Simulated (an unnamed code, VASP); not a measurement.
# BaTiO3: VASP beside the unnamed code

```xyz
5
Lattice="3.9841 0.0000 0.0000 0.0000 2.8371 2.7889 0.0000 -2.8371 2.7889" Properties=species:S:1:pos:R:3 pbc="T T T"
Ba    0.0000    0.0000    0.0000
Ti    1.9921    0.0000    2.8329
O     0.0000    0.0000    2.7448
O     1.9921   -1.3936    4.1728
O     1.9921    1.3936    4.1728
```

Change from the starting cell: zz strain of -2 %.

Alike in both runs: task single point; functional PBE; k mesh 8 × 8 × 8; occupations fermi-dirac, width 0.05 eV; no spin polarisation.

|  | VASP | unnamed code |
| --- | --- | --- |
| version | VASP 6.6.1 | unnamed code |
| potentials or method | VASP PAW PBE potentials, release 64 (Ba_sv, Ti_sv, O), cutoff 520 eV | all-electron LAPW, scalar-relativistic |

```tsv
	VASP	unnamed code	unnamed code less VASP
gap on the k mesh at the Fermi level (eV)	1.85	1.91	+0.059
pressure (GPa)	7.5	5.5	-1.92
traceless stress, the component that is largest in VASP (GPa)	2.56	2.47	-0.091
rms of the force components (eV/Å)	0.064	0.066	+0.0019
```

Atom by atom the forces differ by 0.010 eV/Å (rms over components). The unnamed code ran all-electron here, and VASP with PAW potentials.

Neither program's run includes spin-orbit coupling.

Time and hardware:

|  | VASP | unnamed code |
| --- | --- | --- |
| wall time | not given | 83 s |
| run on | 1 core | 2 threads |
| processor | Intel Xeon Platinum 8488C (Sapphire Rapids) | Intel Xeon 6975P-C (Granite Rapids) |
| launch command | `mpirun -np 1 vasp_std > vasp.out` | `dft run input.yaml --threads 2 --pin off --max-ram 6144MiB --backend cpu --events-out ev --progress --plain --runs-dir out` |

Each time is that of a single run on a shared host, so it is rough. A run may also have computed things that aren't shown. The unnamed code was a development build. These times show the scale of the cost.
